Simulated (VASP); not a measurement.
# AcFeSi (P-6m2) in VASP: notebook, part 2 of 2

VASP 6.6.1. Earlier steps stand in the parts before.

## (3) Single point, PBEsol, collinear spin, ferromagnetic start

This run uses another cell than the first one, of 24.98 Å³/atom.

The input, INCAR:

```
SYSTEM = AcFeSi
  ALGO = Fast
  EDIFF = 1E-6
  ENCUT = 520
  GGA = PS
  ISIF = 2
  ISMEAR = 0
  ISPIN = 2
  LASPH = .TRUE.
  LCHARG = .FALSE.
  LMAXMIX = 6
  LORBIT = 11
  LREAL = .FALSE.
  LWAVE = .FALSE.
  MAGMOM = 0 2.5 0
  NBANDS = 22
  NELM = 150
  PREC = Accurate
  SIGMA = 0.05
```

The input, KPOINTS:

```
k-points
0
G
  6 6 4
  0 0 0
```

The input, POSCAR:

```
AcFeSi
1.0
    4.3152456350      0.0000000000      0.0000000000
   -2.1576228175      3.7371123435      0.0000000000
    0.0000000000      0.0000000000      4.6473339981
Ac Fe Si
1 1 1
Direct
    0.0000000000      0.0000000000      0.0000000000
    0.6666666667      0.3333333333      0.5000000000
    0.3333333333      0.6666666667      0.5000000000
```

Potentials or basis: VASP PAW PBE potentials, release 64 (Ac, Fe, Si).

On the command line:

```console
> cat potpaw_PBE.64/Ac/POTCAR potpaw_PBE.64/Fe/POTCAR potpaw_PBE.64/Si/POTCAR > POTCAR
> mpirun -np 1 vasp_std > vasp.out
```

OUTCAR:

```text
SYSTEM = AcFeSi
   EDIFF = 1E-6
   ENCUT = 520
   GGA = PS
   ISIF = 2
   ISMEAR = 0
   ISPIN = 2
   LASPH = .TRUE.
   LORBIT = 11
   LREAL = .FALSE.
   NELM = 150
   PREC = Accurate

 ion  position               nearest neighbor table
   1  0.000  0.000  0.000-   3 3.41   3 3.41   3 3.41   3 3.41   3 3.41   3 3.41
   2  0.667  0.333  0.500-   3 2.49   3 2.49   3 2.49
   3  0.333  0.667  0.500-   2 2.49   2 2.49   2 2.49   1 3.41   1 3.41   1 3.41   1 3.41   1 3.41
                             1 3.41

  LATTYP: Found a hexagonal cell.
 ALAT       =     4.3152456350
 C/A-ratio  =     1.0769570011

  Lattice vectors:

 A1 = (   4.3152456350,   0.0000000000,   0.0000000000)
 A2 = (  -2.1576228175,   3.7371123435,   0.0000000000)
 A3 = (   0.0000000000,   0.0000000000,   4.6473339981)

Analysis of symmetry for initial positions (statically):
=====================================================================
 Subroutine PRICEL returns:
 Original cell was already a primitive cell.

 Routine SETGRP: Setting up the symmetry group for a
 hexagonal supercell.

 Subroutine GETGRP returns: Found 12 space group operations
 (whereof 12 operations were pure point group operations)
 out of a pool of 24 trial point group operations.

The static configuration has the point symmetry D_3h.

Analysis of symmetry for dynamics (positions and initial velocities):
=====================================================================
 Subroutine PRICEL returns:
 Original cell was already a primitive cell.

 Routine SETGRP: Setting up the symmetry group for a
 hexagonal supercell.

 Subroutine GETGRP returns: Found 12 space group operations
 (whereof 12 operations were pure point group operations)
 out of a pool of 24 trial point group operations.

The dynamic configuration has the point symmetry D_3h.

Analysis of structural, dynamic, and magnetic symmetry:
=====================================================================
 Subroutine PRICEL returns:
 Original cell was already a primitive cell.

 Routine SETGRP: Setting up the symmetry group for a
 hexagonal supercell.

 Subroutine GETGRP returns: Found 12 space group operations
 (whereof 12 operations were pure point group operations)
 out of a pool of 24 trial point group operations.

The overall configuration has the point symmetry D_3h.

 Subroutine INISYM returns: Found 12 space group operations
 (whereof 12 operations are pure point group operations),
 and found     1 'primitive' translations

----------------------------------------------------------------------------------------

                                     Primitive cell

  volume of cell :      74.9455

  direct lattice vectors                    reciprocal lattice vectors
     4.315245635  0.000000000  0.000000000     0.231736519  0.133793141  0.000000000
    -2.157622818  3.737112344  0.000000000     0.000000000  0.267586283  0.000000000
     0.000000000  0.000000000  4.647333998     0.000000000  0.000000000  0.215177132

  length of vectors
     4.315245635  4.315245635  4.647333998     0.267586283  0.267586283  0.215177132

[... 73 lines left out ...]
   LNONCOLLINEAR =      F non collinear calculations
   LSORBIT =      F    spin-orbit coupling
   LASPH  =      T    aspherical Exc in radial PAW
   ENCUT  =  520.0 eV  38.22 Ry    6.18 a.u.   8.02  8.02  8.64*2*pi/ulx,y,z
   NELM   =    150;   NELMIN=  2; NELMDL= -5     # of ELM steps
   EDIFF  = 0.1E-05   stopping-criterion for ELM
   LREAL  =      F    real-space projection
   EDIFFG = 0.1E-04   stopping-criterion for IOM
   NSW    =      0    number of steps for IOM
   IBRION =     -1    ionic relax: 0-MD 1-quasi-New 2-CG
   NFREE  =      0    steps in history (QN), initial steepest desc. (CG)
   ISIF   =      2    stress and relaxation
   ISYM   =      2    0-nonsym 1-usesym 2-fastsym
   POTIM  = 0.5000    time-step for ionic-motion
   TEBEG  =    0.0;   TEEND  =   0.0 temperature during run
   PSTRESS=    0.0 pullay stress
   NELECT =      23.0000    total number of electrons
   NUPDOWN=      -1.0000    fix difference up-down
   EMIN   =  10.00;   EMAX   =-10.00  energy-range for DOS
   EFERMI =   0.00;   METHOD = LEGACY
   ISMEAR =     0;   SIGMA  =   0.05  broadening in eV -4-tet -1-fermi 0-gaus
   EFERMI_NEDOS =   21; number of points for ismear=-14 and -15
   IALGO  =     68    algorithm
   IMIX   =      4    mixing-type and parameters
     AMIX     =   0.40;   BMIX     =  1.00
     AMIX_MAG =   1.60;   BMIX_MAG =  1.00
  volume/ion in A,a.u.               =      24.98       168.59
  Fermi-wavevector in a.u.,A,eV,Ry     =   1.104254  2.086737 16.590625  1.219377
  Thomas-Fermi vector in A             =   2.240724
   LORBIT       =     11    0 simple, 1 ext, 2 COOP (PROOUT), +10 PAW based schemes
   GGA     = PS    functional components
   LHFCALC =     F    Hartree Fock is set to
   AEXX    =    0.0000 exact exchange contribution
   IVDW    =     0    specifies the selected vdW correction
   LEPSILON=     F    determine dielectric tensor
   LRPA    =     F    only Hartree local field effects (RPA)
 spin polarized calculation
 RMM-DIIS sequential band-by-band and
 Gauss-broadening in eV      SIGMA  =   0.05
  energy-cutoff  :      520.00
  volume of cell :       74.95
 maximum number of plane-waves:      2040
   NGX = 17   NGY = 17   NGZ = 17

 number of electron      22.9999992 magnetization       2.4347673

 Free energy of the ion-electron system (eV)
  ---------------------------------------------------
  ext. energy  EPLUGINS =         0.00000000
  ---------------------------------------------------
  free energy    TOTEN  =       -19.72061503 eV

  energy without entropy =      -19.71389726  energy(sigma->0) =      -19.71725615

 E-fermi :   5.6984     XC(G=0): -10.2597

 val. band max:        5.6917458181   @ k =   0.3333   0.1667   0.2500
 cond. band min:       5.7069067099   @ k =   0.0000   0.0000   0.0000
 fundamental gap:      0.0151608917
 Fermi energy:         5.6983576902

 spin component 1

 k-point     1 :       0.0000    0.0000    0.0000
  band No.  band energies     occupation
      1     -29.1296      1.00000
      2      -8.8646      1.00000
      3      -8.6684      1.00000
      4      -8.6684      1.00000
      5      -2.7049      1.00000
      6       2.7760      1.00000
[... 514 lines left out ...]
     21      11.0380      0.00000
     22      11.6146      0.00000
 Fermi energy:         5.6983576902

 spin component 2

 k-point     1 :       0.0000    0.0000    0.0000
  band No.  band energies     occupation
      1     -29.1402      1.00000
      2      -8.8699      1.00000
      3      -8.7005      1.00000
      4      -8.7005      1.00000
      5      -2.5706      1.00000
      6       3.9446      1.00000
[... 514 lines left out ...]
     21      11.0767      0.00000
     22      11.6212      0.00000

------------------------ aborting loop because EDIFF is reached ----------------------------------------

  FORCE on cell =-STRESS in cart. coord.  units (eV):
  Direction    XX          YY          ZZ          XY          YZ          ZX
  --------------------------------------------------------------------------------------
  -------------------------------------------------------------------------------------
  Total       -3.7783856     -3.7783856     -3.3584596      0.0000000      0.0000000      0.0000000
  in kB      -80.7739457    -80.7739457    -71.7968109      0.0000000      0.0000000      0.0000000
  external PRESSURE =     -77.7815674 kB  Pullay stress =       0.0000000 kB

 VOLUME and BASIS-vectors are now :
 -----------------------------------------------------------------------------
  energy-cutoff  :      520.00
  volume of cell :       74.95
      direct lattice vectors                 reciprocal lattice vectors
     4.315245635  0.000000000  0.000000000     0.231736519  0.133793141  0.000000000
    -2.157622818  3.737112344  0.000000000     0.000000000  0.267586283  0.000000000
     0.000000000  0.000000000  4.647333998     0.000000000  0.000000000  0.215177132

 POSITION                                       TOTAL-FORCE (eV/Angst)
 -----------------------------------------------------------------------------------
      0.00000      0.00000      0.00000        -0.000000      0.000000      0.000000
      2.15762      1.24570      2.32367        -0.000000      0.000000      0.000000
     -0.00000      2.49141      2.32367         0.000000      0.000000      0.000000
 -----------------------------------------------------------------------------------
    total drift:                               -0.000000      0.000000      0.000000

  FREE ENERGIE OF THE ION-ELECTRON SYSTEM (eV)
  ---------------------------------------------------
  free  energy   TOTEN  =       -19.7206150309 eV

  energy  without entropy=      -19.7138972626  energy(sigma->0) =      -19.71725615

 total charge

# of ion       s       p       d       f       tot
--------------------------------------------------
    1        2.072   5.598   0.539   0.075   8.284
    2        0.445   0.332   6.203   0.000   6.979
    3        0.767   0.861   0.000   0.000   1.628
--------------------------------------------------
tot          3.284   6.790   6.742   0.075  16.891

 magnetization (x)

# of ion       s       p       d       f       tot
--------------------------------------------------
    1       -0.007   0.008  -0.034  -0.000  -0.034
    2        0.031   0.043   2.357   0.000   2.430
    3       -0.000  -0.002   0.000   0.000  -0.002
--------------------------------------------------
tot          0.023   0.049   2.322  -0.000   2.395
```

OSZICAR:

```text
N       E                     dE             d eps       ncg     rms          rms(c)
DAV:   1     0.165174444552E+03    0.16517E+03   -0.86327E+03  1848   0.957E+02
DAV:   2    -0.492241592476E+01   -0.17010E+03   -0.16335E+03  1920   0.248E+02
DAV:   3    -0.212184286912E+02   -0.16296E+02   -0.15877E+02  2610   0.780E+01
[... 13 lines left out ...]
RMM:  17    -0.197206011184E+02   -0.19858E-04   -0.18028E-04  3114   0.438E-02    0.399E-02
RMM:  18    -0.197206086112E+02   -0.74927E-05   -0.71671E-05  3127   0.291E-02    0.910E-03
RMM:  19    -0.197206124358E+02   -0.38247E-05   -0.34975E-05  2712   0.182E-02    0.432E-03
RMM:  20    -0.197206141575E+02   -0.17217E-05   -0.16507E-05  2379   0.131E-02    0.201E-03
RMM:  21    -0.197206150309E+02   -0.87340E-06   -0.87462E-06  2255   0.977E-03
   1 F= -.19720615E+02 E0= -.19717256E+02  d E =-.671777E-02  mag=     2.4347
```

Wall time 1.8 min (1 thread of Intel Xeon Platinum 8259CL at 2.50GHz (Skylake/Cascade Lake), shared host); peak memory 0.27 GiB.

Results:

```
Free energy                                           : -19.7206 eV
Pressure                                              : -7.8 GPa
Net moment                                            : 2.43 μB per cell
Site moments                                          : Ac -0.03; Fe +2.43; Si -0.00 μB
Valence electrons inside the program's atomic spheres : Ac 8.28; Fe 6.98; Si 1.63
```

Stress tensor (GPa, compression positive):
```
-8.08  0.00  0.00
 0.00 -8.08  0.00
 0.00  0.00 -7.18
```

Caveat: the cell stands under tension; the PAW data sets were made with another functional, which shifts forces and pressure a little; spin-orbit coupling is left out, which moves the levels of the heavy elements.
